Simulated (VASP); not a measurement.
# ZnF2 (P4_2/mnm) in VASP: further runs

The runs below take ZnF2 through relaxation of shape and atoms at fixed volume, single point, with r2SCAN.

Program: VASP 6.6.1. These are calculated values, not measurements. Logs are shortened: lines on timing, memory, paths and dates and some standing lists are left out, and cuts for length are marked.

### 1 The cell of the first run

It takes space group P4_2/mnm (No. 136, tetragonal). Conventional cell: a = 4.597 Å, b = 4.597 Å, c = 3.077 Å, α = 90.00°, β = 90.00°, γ = 90.00°. Zn (site symmetry mmm) has 6 F at 1.97 to 2.00 Å within 2.6 Å. Within 2.6 Å of F (site symmetry m2m) lie 3 Zn at 1.97 to 2.00 Å and 1 F at 2.57 Å.

### 2 Relaxation of shape and atoms at fixed volume, r2SCAN (10.84 Å³/atom)

The input, POSCAR:

```
ZnF2
1.0
    4.5965525856      0.0000000000      0.0000000000
    0.0000000000      4.5965525856      0.0000000000
    0.0000000000      0.0000000000      3.0772511908
Zn F
2 4
Direct
    0.0000000000      0.0000000000      0.0000000000
    0.5000000000      0.5000000000      0.5000000000
    0.3026010612      0.3026010612      0.0000000000
    0.1973989388      0.8026010612      0.5000000000
    0.6973989388      0.6973989388      0.0000000000
    0.8026010612      0.1973989388      0.5000000000
```

The input, INCAR.step1:

```
SYSTEM = ZnF2
PREC = Accurate
ENCUT = 660
ISMEAR = 0
SIGMA = 0.02
LREAL = .FALSE.
LASPH = .TRUE.
NELM = 120
GGA = PE
ALGO = Normal
EDIFF = 1E-5
LWAVE = .TRUE.
LCHARG = .FALSE.
GGA_COMPAT = .FALSE.
IBRION = 2
ISIF = 3
EDIFFG = -0.005
NELMIN = 4
NSW = 100
```

The input, INCAR.step2:

```
SYSTEM = ZnF2
PREC = Accurate
ENCUT = 660
EDIFF = 1E-7
ISMEAR = 0
SIGMA = 0.02
LREAL = .FALSE.
LASPH = .TRUE.
NELM = 120
ALGO = Normal
ISIF = 4
LWAVE = .FALSE.
LCHARG = .FALSE.
METAGGA = R2SCAN
LMIXTAU = .TRUE.
IBRION = 2
NSW = 50
EDIFFG = -0.01
ISTART = 1
GGA_COMPAT = .FALSE.
NELMIN = 4
```

The input, KPOINTS:

```
Automatic mesh
0
G
  6 6 8
  0 0 0
```

Potentials or basis: VASP PAW PBE potentials, release 64 (Zn, F).

Run with:

```sh
$ cat potpaw_PBE.64/Zn/POTCAR potpaw_PBE.64/F/POTCAR > POTCAR
$ cp INCAR.step1 INCAR
$ mpirun -np 1 vasp_std > vasp.out
$ cp INCAR.step2 INCAR
$ mpirun -np 1 vasp_std > vasp.out
```

OUTCAR:

```text
SYSTEM = ZnF2
   PREC = Accurate
   ENCUT = 660
   EDIFF = 1E-7
   ISMEAR = 0
   LREAL = .FALSE.
   LASPH = .TRUE.
   NELM = 120
   ISIF = 4
   METAGGA = R2SCAN
   IBRION = 2
   NSW = 50
   EDIFFG = -0.01
   ISTART = 1
   NELMIN = 4

 ion  position               nearest neighbor table
   1  0.000  0.000  0.000-   3 1.97   5 1.97   4 2.00   6 2.00   4 2.00   6 2.00
   2  0.500  0.500  0.500-   4 1.97   6 1.97   5 2.00   3 2.00   3 2.00   5 2.00
   3  0.303  0.303  0.000-   1 1.97   2 2.00   2 2.00
   4  0.197  0.803  0.500-   2 1.97   1 2.00   1 2.00
   5  0.697  0.697  0.000-   1 1.97   2 2.00   2 2.00
   6  0.803  0.197  0.500-   2 1.97   1 2.00   1 2.00

  LATTYP: Found a simple tetragonal cell.
 ALAT       =     4.5965525856
 C/A-ratio  =     0.6694693759

  Lattice vectors:

 A1 = (   4.5965525856,   0.0000000000,   0.0000000000)
 A2 = (   0.0000000000,   4.5965525856,   0.0000000000)
 A3 = (   0.0000000000,   0.0000000000,   3.0772511908)

Analysis of symmetry for initial positions (statically):
=====================================================================
 Subroutine PRICEL returns:
 Original cell was already a primitive cell.

 Routine SETGRP: Setting up the symmetry group for a
 simple tetragonal supercell.

 Subroutine GETGRP returns: Found 16 space group operations
 (whereof  8 operations were pure point group operations)
 out of a pool of 16 trial point group operations.

The static configuration has the point symmetry D_2h.
 The point group associated with its full space group is D_4h.

Analysis of symmetry for dynamics (positions and initial velocities):
=====================================================================
 Subroutine PRICEL returns:
 Original cell was already a primitive cell.

 Routine SETGRP: Setting up the symmetry group for a
 simple tetragonal supercell.

 Subroutine GETGRP returns: Found 16 space group operations
 (whereof  8 operations were pure point group operations)
 out of a pool of 16 trial point group operations.

The dynamic configuration has the point symmetry D_2h.
 The point group associated with its full space group is D_4h.

 Subroutine INISYM returns: Found 16 space group operations
 (whereof  8 operations are pure point group operations),
 and found     1 'primitive' translations

----------------------------------------------------------------------------------------

                                     Primitive cell

[... 107 lines left out ...]
   TEBEG  =    0.0;   TEEND  =   0.0 temperature during run
   PSTRESS=    0.0 pullay stress
   NELECT =      52.0000    total number of electrons
   NUPDOWN=      -1.0000    fix difference up-down
   EMIN   =  10.00;   EMAX   =-10.00  energy-range for DOS
   EFERMI =   0.00;   METHOD = LEGACY
   ISMEAR =     0;   SIGMA  =   0.02  broadening in eV -4-tet -1-fermi 0-gaus
   EFERMI_NEDOS =   21; number of points for ismear=-14 and -15
   IALGO  =     38    algorithm
   IMIX   =      4    mixing-type and parameters
     AMIX     =   0.40;   BMIX     =  1.00
     AMIX_MAG =   1.60;   BMIX_MAG =  1.00
  volume/ion in A,a.u.               =      10.84        73.13
  Fermi-wavevector in a.u.,A,eV,Ry     =   1.519615  2.871655 31.418964  2.309229
  Thomas-Fermi vector in A             =   2.628577
   LORBIT       =      0    0 simple, 1 ext, 2 COOP (PROOUT), +10 PAW based schemes
   METAGGA = R2SCAN    functional components
   LHFCALC =     F    Hartree Fock is set to
   AEXX    =    0.0000 exact exchange contribution
   IVDW    =     0    specifies the selected vdW correction
   LEPSILON=     F    determine dielectric tensor
   LRPA    =     F    only Hartree local field effects (RPA)
 conjugate gradient relaxation of ions
 non-spin polarized calculation
 Gauss-broadening in eV      SIGMA  =   0.02
  energy-cutoff  :      660.00
  volume of cell :       65.02
 maximum number of plane-waves:      2541
 NGX is ok and might be reduce to    40

--------------------------------------- Ionic step        1  -------------------------------------------

 number of electron      52.0000006 magnetization

 Free energy of the ion-electron system (eV)
  ---------------------------------------------------
  ext. energy  EPLUGINS =         0.00000000
  ---------------------------------------------------
  free energy    TOTEN  =       -45.55901420 eV

  energy without entropy =      -45.55901420  energy(sigma->0) =      -45.55901420

------------------------ aborting loop because EDIFF is reached ----------------------------------------

  FORCE on cell =-STRESS in cart. coord.  units (eV):
  Direction    XX          YY          ZZ          XY          YZ          ZX
  --------------------------------------------------------------------------------------
  -------------------------------------------------------------------------------------
  Total        3.5369239      3.5369239      4.1022706      0.0000000      0.0000000      0.0000000
  in kB       87.1583256     87.1583256    101.0898326      0.0000000      0.0000000      0.0000000
  external PRESSURE =      91.8021613 kB  Pullay stress =       0.0000000 kB
[... 147 lines left out ...]
--------------------------------------- Ionic step        5  -------------------------------------------

 number of electron      51.9999985 magnetization

 Free energy of the ion-electron system (eV)
  ---------------------------------------------------
  ext. energy  EPLUGINS =         0.00000000
  ---------------------------------------------------
  free energy    TOTEN  =       -45.56128318 eV

  energy without entropy =      -45.56128318  energy(sigma->0) =      -45.56128318

 E-fermi :  -0.7095     XC(G=0): -11.3379

 val. band max:       -0.8522915204   @ k =   0.0000   0.0000   0.0000
 cond. band min:       3.4168363494   @ k =   0.0000   0.0000   0.0000
 fundamental gap:      4.2691278699
 Fermi energy:        -0.7094701411

 k-point     1 :       0.0000    0.0000    0.0000
  band No.  band energies     occupation
      1     -24.6369      2.00000
      2     -23.7632      2.00000
      3     -23.7632      2.00000
      4     -23.7211      2.00000
      5      -7.8374      2.00000
      6      -6.8807      2.00000
[... 805 lines left out ...]
     30      11.4208      0.00000
     31      13.2392      0.00000

 [... further k-points ...]

------------------------ aborting loop because EDIFF is reached ----------------------------------------

  FORCE on cell =-STRESS in cart. coord.  units (eV):
  Direction    XX          YY          ZZ          XY          YZ          ZX
  --------------------------------------------------------------------------------------
  -------------------------------------------------------------------------------------
  Total        3.6262929      3.6262929      3.6157622      0.0000000      0.0000000      0.0000000
  in kB       89.3605942     89.3605942     89.1010913      0.0000000      0.0000000      0.0000000
  external PRESSURE =      89.2740932 kB  Pullay stress =       0.0000000 kB
[... 21 lines left out ...]
  FREE ENERGIE OF THE ION-ELECTRON SYSTEM (eV)
  ---------------------------------------------------
  free  energy   TOTEN  =       -45.5612831834 eV

  energy  without entropy=      -45.5612831834  energy(sigma->0) =      -45.56128318

 reached required accuracy - stopping structural energy minimisation
```

OUTCAR.step1:

```text
SYSTEM = ZnF2
   PREC = Accurate
   ENCUT = 660
   ISMEAR = 0
   LREAL = .FALSE.
   LASPH = .TRUE.
   NELM = 120
   GGA = PE
   EDIFF = 1E-5
   IBRION = 2
   ISIF = 3
   EDIFFG = -0.005
   NELMIN = 4
   NSW = 100

[... 1244 lines left out ...]
 cond. band min:       1.7101815191   @ k =   0.0000   0.0000   0.0000
 fundamental gap:      3.4398469363
 Fermi energy:        -1.6071662127

 k-point     1 :       0.0000    0.0000    0.0000
  band No.  band energies     occupation
      1     -23.1144      2.00000
      2     -22.4375      2.00000
      3     -22.4375      2.00000
      4     -22.4123      2.00000
      5      -7.4258      2.00000
      6      -6.6680      2.00000
[... 840 lines left out ...]
  FREE ENERGIE OF THE ION-ELECTRON SYSTEM (eV)
  ---------------------------------------------------
  free  energy   TOTEN  =       -23.2284268575 eV

  energy  without entropy=      -23.2284268575  energy(sigma->0) =      -23.22842686

 reached required accuracy - stopping structural energy minimisation
```

It took 49 min on 1 thread of Intel Xeon Platinum 8488C (Sapphire Rapids), shared host; peak memory 0.29 GiB.

What came out:

- Free energy: -45.5613 eV
- Energy gained by relaxing: 0.4 meV/atom
- Ionic steps: 5
- Pressure after relaxing: 8.9 GPa
- Band gap on the k mesh: 4.27 eV

Forces on the atoms (eV/Å):
```
Zn   0.000  0.000  0.000
Zn   0.000  0.000  0.000
F   -0.002 -0.002  0.000
F    0.002 -0.002  0.000
F    0.002  0.002  0.000
F   -0.002  0.002  0.000
```

Step by step:
```tsv
step	energy change (eV)	largest force (eV/Å)	pressure (GPa)	volume (Å³)
1	0.0000	0.0550	9.18	65.02
2	-0.0016	0.0080	9.05	65.02
3	-0.0020	0.0288	8.96	65.02
4	-0.0022	0.0180	8.95	65.02
5	-0.0023	0.0022	8.93	65.02
```

Final structure:
```
CELL_PARAMETERS angstrom
4.57801 0.00000 0.00000
0.00000 4.57801 0.00000
0.00000 0.00000 3.10223
ATOMIC_POSITIONS crystal
Zn 0.00000 0.00000 0.00000
Zn 0.50000 0.50000 0.50000
F 0.30245 0.30245 0.00000
F 0.19755 0.80245 0.50000
F 0.69755 0.69755 0.00000
F 0.80245 0.19755 0.50000
```

Caveat: the PAW data sets were made with another functional, which shifts forces and pressure a little. A k mesh can miss the band edges.

### 3 Relaxation of shape and atoms at fixed volume, r2SCAN (10.14 Å³/atom)

This run uses another cell than the first one, of 10.14 Å³/atom.

The input, POSCAR:

```
ZnF2
1.0
    4.4754428005      0.0000000000      0.0000000000
    0.0000000000      4.4754428005      0.0000000000
    0.0000000000      0.0000000000      3.0388566299
Zn F
2 4
Direct
    0.0000000000      0.0000000000      0.0000000000
    0.5000000000      0.5000000000      0.5000000000
    0.3021751283      0.3021751283      0.0000000000
    0.1978248717      0.8021751283      0.5000000000
    0.6978248717      0.6978248717      0.0000000000
    0.8021751283      0.1978248717      0.5000000000
```

The input, INCAR.step1:

```
SYSTEM = ZnF2
PREC = Accurate ; ENCUT = 660
ISMEAR = 0 ; SIGMA = 0.02
LREAL = .FALSE. ; LASPH = .TRUE.
NELM = 120 ; GGA = PE
ALGO = Normal ; EDIFF = 1E-5
LWAVE = .TRUE. ; LCHARG = .FALSE.
GGA_COMPAT = .FALSE. ; IBRION = 2
ISIF = 3 ; EDIFFG = -0.005
NELMIN = 4 ; NSW = 100
```

The input, INCAR.step2:

```
SYSTEM = ZnF2
PREC = Accurate ; ENCUT = 660
EDIFF = 1E-7 ; ISMEAR = 0
SIGMA = 0.02 ; LREAL = .FALSE.
LASPH = .TRUE. ; NELM = 120
ALGO = Normal ; ISIF = 4
LWAVE = .FALSE. ; LCHARG = .FALSE.
METAGGA = R2SCAN ; LMIXTAU = .TRUE.
IBRION = 2 ; NSW = 50
EDIFFG = -0.01 ; ISTART = 1
GGA_COMPAT = .FALSE. ; NELMIN = 4
```

The input, KPOINTS:

```
regular mesh
0
G
  6 6 8
  0 0 0
```

Potentials or basis: VASP PAW PBE potentials, release 64 (Zn, F).

Run with:

```sh
$ cat potpaw_PBE.64/Zn/POTCAR potpaw_PBE.64/F/POTCAR > POTCAR
$ cp INCAR.step1 INCAR
$ mpirun -np 1 vasp_std > vasp.out
$ cp INCAR.step2 INCAR
$ mpirun -np 1 vasp_std > vasp.out
```

OUTCAR:

```text
SYSTEM = ZnF2
   PREC = Accurate
   ENCUT = 660
   EDIFF = 1E-7
   ISMEAR = 0
   LREAL = .FALSE.
   LASPH = .TRUE.
   NELM = 120
   ISIF = 4
   METAGGA = R2SCAN
   IBRION = 2
   NSW = 50
   EDIFFG = -0.01
   ISTART = 1
   NELMIN = 4

 ion  position               nearest neighbor table
   1  0.000  0.000  0.000-   3 1.91   5 1.91   4 1.97   6 1.97   4 1.97   6 1.97
   2  0.500  0.500  0.500-   4 1.91   6 1.91   5 1.97   3 1.97   3 1.97   5 1.97
   3  0.302  0.302  0.000-   1 1.91   2 1.97   2 1.97
   4  0.198  0.802  0.500-   2 1.91   1 1.97   1 1.97
   5  0.698  0.698  0.000-   1 1.91   2 1.97   2 1.97
   6  0.802  0.198  0.500-   2 1.91   1 1.97   1 1.97

  LATTYP: Found a simple tetragonal cell.
 ALAT       =     4.4754428005
 C/A-ratio  =     0.6790069196

  Lattice vectors:

 A1 = (   4.4754428005,   0.0000000000,   0.0000000000)
 A2 = (   0.0000000000,   4.4754428005,   0.0000000000)
 A3 = (   0.0000000000,   0.0000000000,   3.0388566299)

Analysis of symmetry for initial positions (statically):
=====================================================================
[... 189 lines left out ...]
  Direction    XX          YY          ZZ          XY          YZ          ZX
  --------------------------------------------------------------------------------------
  -------------------------------------------------------------------------------------
  Total        7.9867160      7.9867160      8.5028204      0.0000000      0.0000000      0.0000000
  in kB      210.2309207    210.2309207    223.8161176      0.0000000      0.0000000      0.0000000
  external PRESSURE =     214.7593197 kB  Pullay stress =       0.0000000 kB
[... 147 lines left out ...]
--------------------------------------- Ionic step        5  -------------------------------------------

 number of electron      52.0000025 magnetization

 Free energy of the ion-electron system (eV)
  ---------------------------------------------------
  ext. energy  EPLUGINS =         0.00000000
  ---------------------------------------------------
  free energy    TOTEN  =       -45.16461950 eV

  energy without entropy =      -45.16461950  energy(sigma->0) =      -45.16461950

 E-fermi :   0.1554     XC(G=0): -11.7388

 val. band max:       -0.0078181026   @ k =   0.0000   0.0000   0.0000
 cond. band min:       4.3571457936   @ k =   0.0000   0.0000   0.0000
 fundamental gap:      4.3649638962
 Fermi energy:         0.1553555202

 k-point     1 :       0.0000    0.0000    0.0000
  band No.  band energies     occupation
      1     -24.5212      2.00000
      2     -23.4849      2.00000
      3     -23.4849      2.00000
      4     -23.4492      2.00000
      5      -7.7553      2.00000
      6      -6.6827      2.00000
[... 805 lines left out ...]
     30      12.3531      0.00000
     31      14.3967      0.00000

 [... further k-points ...]

------------------------ aborting loop because EDIFF is reached ----------------------------------------

  FORCE on cell =-STRESS in cart. coord.  units (eV):
  Direction    XX          YY          ZZ          XY          YZ          ZX
  --------------------------------------------------------------------------------------
  -------------------------------------------------------------------------------------
  Total        8.0908864      8.0908864      8.0876765      0.0000000      0.0000000      0.0000000
  in kB      212.9729544    212.9729544    212.8884605      0.0000000      0.0000000      0.0000000
  external PRESSURE =     212.9447898 kB  Pullay stress =       0.0000000 kB
[... 21 lines left out ...]
  FREE ENERGIE OF THE ION-ELECTRON SYSTEM (eV)
  ---------------------------------------------------
  free  energy   TOTEN  =       -45.1646194976 eV

  energy  without entropy=      -45.1646194976  energy(sigma->0) =      -45.16461950

 reached required accuracy - stopping structural energy minimisation
```

Wall time 54 min (1 thread of Oxide Virtual Turin-like, shared host); peak memory 0.26 GiB.

What came out:

* Free energy: -45.1646 eV
* Energy gained by relaxing: 0.3 meV/atom
* Ionic steps: 5
* Pressure after relaxing: 21.3 GPa
* Band gap on the k mesh: 4.36 eV

The path:
```tsv
step	energy change (eV)	largest force (eV/Å)	pressure (GPa)	volume (Å³)
1	0.0000	0.0427	21.48	60.87
2	-0.0011	0.0152	21.39	60.87
3	-0.0011	0.0402	21.35	60.87
4	-0.0015	0.0262	21.33	60.87
5	-0.0016	0.0001	21.29	60.87
```

Final structure:
```
Zn F
1.0
     4.45802    0.00000    0.00000
     0.00000    4.45802    0.00000
     0.00000    0.00000    3.06265
Zn F
2 4
Direct
  0.00000 0.00000 0.00000
  0.50000 0.50000 0.50000
  0.30244 0.30244 0.00000
  0.19756 0.80244 0.50000
  0.69756 0.69756 0.00000
  0.80244 0.19756 0.50000
```

Levels at points of the mesh, in eV from the valence-band top:
| k point | band 22 | band 23 | band 24 | band 25 | band 26 | band 27 | band 28 | band 29 | band 30 | band 31 |
| --- | --- | --- | --- | --- | --- | --- | --- | --- | --- | --- |
| (0.00, 0.00, 0.00) | -2.21 | -2.01 | -0.64 | -0.64 | 0.00 | 4.36 | 10.30 | 10.30 | 10.88 | 14.43 |
| (0.50, 0.00, 0.00) | -2.35 | -0.82 | -0.82 | -0.79 | -0.79 | 7.21 | 7.21 | 11.33 | 11.33 | 14.62 |
| (0.50, 0.50, 0.00) | -1.89 | -1.61 | -1.61 | -0.66 | -0.66 | 8.46 | 8.46 | 9.93 | 9.93 | 16.15 |
| (0.00, 0.00, 0.50) | -1.99 | -1.65 | -1.65 | -1.41 | -1.41 | 9.56 | 9.56 | 13.45 | 13.45 | 14.01 |
| (0.50, 0.00, 0.50) | -2.61 | -1.90 | -1.90 | -0.18 | -0.18 | 10.39 | 10.39 | 11.36 | 11.36 | 15.25 |
| (0.50, 0.50, 0.50) | -2.28 | -1.65 | -1.65 | -0.92 | -0.92 | 9.65 | 9.65 | 12.17 | 12.17 | 13.58 |

Caveat: the PAW data sets were made with another functional, which shifts forces and pressure a little.

### 4 Single point, r2SCAN (10.14 Å³/atom)

This run uses another cell than the first one, of 10.14 Å³/atom.

The input, POSCAR:

```
ZnF2
1.0
    4.4652839608      0.0000000000      0.0000000000
    0.0000000000      4.4652839608      0.0000000000
    0.0000000000      0.0000000000      3.0526995904
Zn F
2 4
Direct
    0.0000000000      0.0000000000      0.0000000000
    0.5000000000      0.5000000000      0.5000000000
    0.3020937560      0.3020937560      0.0000000000
    0.1979062440      0.8020937560      0.5000000000
    0.6979062440      0.6979062440      0.0000000000
    0.8020937560      0.1979062440      0.5000000000
```

The input, INCAR.step1:

```
PREC = Accurate ; ENCUT = 660
ISMEAR = 0 ; SIGMA = 0.02
LREAL = F ; LASPH = T
NELM = 120 ; NBANDS = 35
GGA = PE ; ALGO = Normal
EDIFF = 1E-5 ; LWAVE = T
LCHARG = F ; GGA_COMPAT = F
```

The input, INCAR.step2:

```
PREC = Accurate ; ENCUT = 660
EDIFF = 1E-6 ; ISMEAR = 0
SIGMA = 0.02 ; LREAL = F
LASPH = T ; NELM = 120
ALGO = Normal ; ISIF = 2
LWAVE = F ; LCHARG = T
METAGGA = R2SCAN ; LMIXTAU = T
LELF = T ; LVHAR = T
NBANDS = 35 ; ISTART = 1
GGA_COMPAT = F
```

The input, KPOINTS:

```
regular mesh
0
Gamma
  6 6 8
```

Run with:

```sh
$ cat potpaw_PBE.64/Zn/POTCAR potpaw_PBE.64/F/POTCAR > POTCAR
$ cp INCAR.step1 INCAR
$ mpirun -np 1 vasp_std > vasp.out
$ cp INCAR.step2 INCAR
$ mpirun -np 1 vasp_std > vasp.out
```

Run time: 11 min. Hardware: 1 thread of Oxide Virtual Turin-like, shared host; peak memory 0.26 GiB.

It converged, with:

- Free energy: -45.1644 eV
- Pressure: 21.4 GPa
- Largest force: 0.007 eV/Å
- Band gap on the k mesh: 4.36 eV

Forces in eV/Å, atoms in the order of the input:
```
Zn   0.000  0.000  0.000
Zn   0.000  0.000  0.000
F    0.005  0.005  0.000
F   -0.005  0.005  0.000
F   -0.005 -0.005  0.000
F    0.005 -0.005  0.000
```

Stress tensor (GPa, compression positive):
```
21.26  0.00  0.00
 0.00 21.26  0.00
 0.00  0.00 21.70
```

Levels at points of the mesh, in eV from the valence-band top:
```tsv
k point	band 22	band 23	band 24	band 25	band 26	band 27	band 28	band 29	band 30	band 31
(0.00, 0.00, 0.00)	-2.21	-2.01	-0.64	-0.64	0.00	4.36	10.32	10.32	10.92	14.42
(0.50, 0.00, 0.00)	-2.35	-0.83	-0.83	-0.79	-0.79	7.21	7.21	11.36	11.36	14.59
(0.50, 0.50, 0.00)	-1.89	-1.61	-1.61	-0.66	-0.66	8.46	8.46	9.93	9.93	16.16
(0.00, 0.00, 0.50)	-1.99	-1.64	-1.64	-1.42	-1.42	9.58	9.58	13.42	13.42	14.05
(0.50, 0.00, 0.50)	-2.60	-1.91	-1.91	-0.19	-0.19	10.41	10.41	11.36	11.36	15.24
(0.50, 0.50, 0.50)	-2.29	-1.64	-1.64	-0.92	-0.92	9.64	9.64	12.17	12.17	13.62
```

Caveat: the cell stands under pressure; the PAW data sets were made with another functional, which shifts forces and pressure a little.

(Part 1 of 2 ends here.)
